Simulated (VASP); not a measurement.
Te2Mo, a slab with vacuum:

```xyz
3
Lattice="3.5614 0.0000 0.0000 -1.7807 3.0842 0.0000 0.0000 0.0000 31.5342" Properties=species:S:1:pos:R:3 pbc="T T T"
Mo    0.0000    2.0562    9.0000
Te    1.7807    1.0281   10.7890
Te    1.7807    1.0281    7.2110
```

Base run:

| Quantity | Value |
| --- | --- |
| Program | VASP 6.6.1 |
| Functional | r2SCAN |
| Potentials or basis | VASP PAW PBE potentials, release 64 (Mo_sv, Te) |
| Cutoff | 520 eV |
| k mesh | 12 × 12 × 1 |
| Occupations | gaussian, width 0.01 eV |
| Spin | no spin polarisation |

Its results: band gap on the k mesh 1.12 eV, direct; largest force 0.026 eV/Å.

Q: The run is repeated on the same cell with these changes: functional from r2SCAN to PBE; occupations from gaussian, width 0.01 eV to fermi-dirac, width 0.02 eV. What comes out?

A: Band gap on the k mesh 1.05 eV, direct; largest force 0.239 eV/Å.

Caveats: spin-orbit coupling is left out, which moves the levels of the heavy elements; the PAW data sets were made with another functional, which shifts forces and pressure a little (some runs).

A k mesh can miss the band edges.

Wall time of the runs with 3 atoms in the input: PBE single point, 1.9 min; r2SCAN single point, 9.1 min. They ran on one MPI rank of Intel Xeon 6975P-C (Granite Rapids). Launch command: `mpirun -np 1 vasp_std > vasp.out`. This isn't a like-for-like benchmark. The hosts were shared, so the times are rough.
